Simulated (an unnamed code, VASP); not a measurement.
ScAl3N4 in VASP and in the unnamed code

Contents of INCAR:

```
SYSTEM = ScAl3N4
ALGO = Normal
EDIFF = 1E-6
EDIFFG = -0.005
ENCUT = 600
GGA = PS
IBRION = 2
ISIF = 3
ISMEAR = 0
LASPH = .TRUE.
LCHARG = .FALSE.
LREAL = Auto
LWAVE = .FALSE.
NELM = 100
NSW = 100
PREC = Accurate
SIGMA = 0.02
```

KPOINTS

```
k-points
0
G
  6 4 4
  0 0 0
```

POSCAR

```
ScAl3N4
1.0
    0.0000000000      0.0000000000     -5.0048352437
    3.2358253169      5.6046138533      0.0000000000
    3.2098189083     -5.5895990463      0.0000000000
Sc Al N
2 6 8
Direct
    0.0109425233      0.1612169772      0.3224339544
    0.5109425233      0.3387830228      0.6775660456
    0.0021550489      0.1640333690      0.8348683455
    0.0055989881      0.6652846056      0.3305692113
    0.0021550489      0.6708349765      0.8348683455
    0.5021550489      0.3359666310      0.1651316545
    0.5055989881      0.8347153944      0.6694307887
    0.5021550489      0.8291650235      0.1651316545
    0.5881038103      0.1590842436      0.3181684873
    0.6249534335      0.1548058178      0.8451401643
    0.6211377135      0.6676150013      0.3352300026
    0.6249534335      0.6903343464      0.8451401643
    0.0881038103      0.3409157564      0.6818315127
    0.1249534335      0.3451941822      0.1548598357
    0.1211377135      0.8323849987      0.6647699974
    0.1249534335      0.8096656536      0.1548598357
```

Input for the unnamed code:

```yaml
crystal:
  lattice:
    - [0.0, 0.0, -5.0048352399]
    - [3.2358253242, 5.6046138659, 0.0]
    - [3.2098188964, -5.5895990479, 0.0]
  atoms:
    - { symbol: Sc, position: [0.0109425227, 0.161216975, 0.3224339499] }
    - { symbol: Al, position: [0.0021550484, 0.1640333689, 0.8348683451] }
    - { symbol: Al, position: [0.0055989891, 0.6652846049, 0.3305692098] }
    - { symbol: Al, position: [0.0021550484, 0.6708349762, 0.8348683451] }
    - { symbol: Sc, position: [0.5109425227, 0.338783025, 0.6775660501] }
    - { symbol: Al, position: [0.5021550484, 0.3359666311, 0.1651316549] }
    - { symbol: Al, position: [0.5055989891, 0.8347153951, 0.6694307902] }
    - { symbol: Al, position: [0.5021550484, 0.8291650238, 0.1651316549] }
    - { symbol: "N", position: [0.5881038086, 0.159084244, 0.318168488] }
    - { symbol: "N", position: [0.6249534347, 0.154805817, 0.8451401649] }
    - { symbol: "N", position: [0.6211377134, 0.667615001, 0.335230002] }
    - { symbol: "N", position: [0.6249534347, 0.6903343479, 0.8451401649] }
    - { symbol: "N", position: [0.0881038086, 0.340915756, 0.681831512] }
    - { symbol: "N", position: [0.1249534347, 0.345194183, 0.1548598351] }
    - { symbol: "N", position: [0.1211377134, 0.832384999, 0.664769998] }
    - { symbol: "N", position: [0.1249534347, 0.8096656521, 0.1548598351] }
basis:
  ecutwfc: 420
kpoints:
  mp_grid: { grid: [6, 4, 4] }
hamiltonian:
  xc: pbesol
scf:
  occupations: { method: gaussian, width: 0.02 }
output:
  forces: true
  stress: true
  eigenvalues: true
  write_density: true
  write_potential: true
  elf: true
  volumetric_format: npy
relax:
  adjacent_minimum: "off"
  f_tol: 0.005
  max_steps: 80
  cell: { stress_tol: 0.05 }
```

Alike in both runs: task relaxation of cell and atoms; functional PBEsol; k mesh 6 × 4 × 4; occupations gaussian, width 0.02 eV; no spin polarisation.

```csv
,VASP,unnamed code
version,VASP 6.6.1,unnamed code
potentials or method,"VASP PAW PBE potentials, release 64 (Sc_sv, Al, N)","scalar-relativistic, plane waves, PAW"
plane-wave cutoff (eV),600,420
valence electrons in the cell,80,80
```

```tsv
	VASP	unnamed code	unnamed code less VASP
gap on the k mesh at the Fermi level, each at its own relaxed structure (eV)	3.59	3.61	+0.021
relaxed volume (Å³/atom)	11.28	11.27	-0.004
```

VASP's potentials were made for PBE, not for PBEsol.

Run times:

- unnamed code: 19 s of wall time on 4 threads of an Intel Xeon 6975P-C (Granite Rapids), started by `dft run input.yaml --threads 4 --pin off --max-ram 10240MiB --backend cpu --events-out ev --progress --plain --runs-dir out`.

Each time is that of a single run on a host shared with other jobs, which can slow it. The unnamed code's time covers its whole relaxation, of 5 steps. The unnamed code was a development build. These times show the scale of the cost.
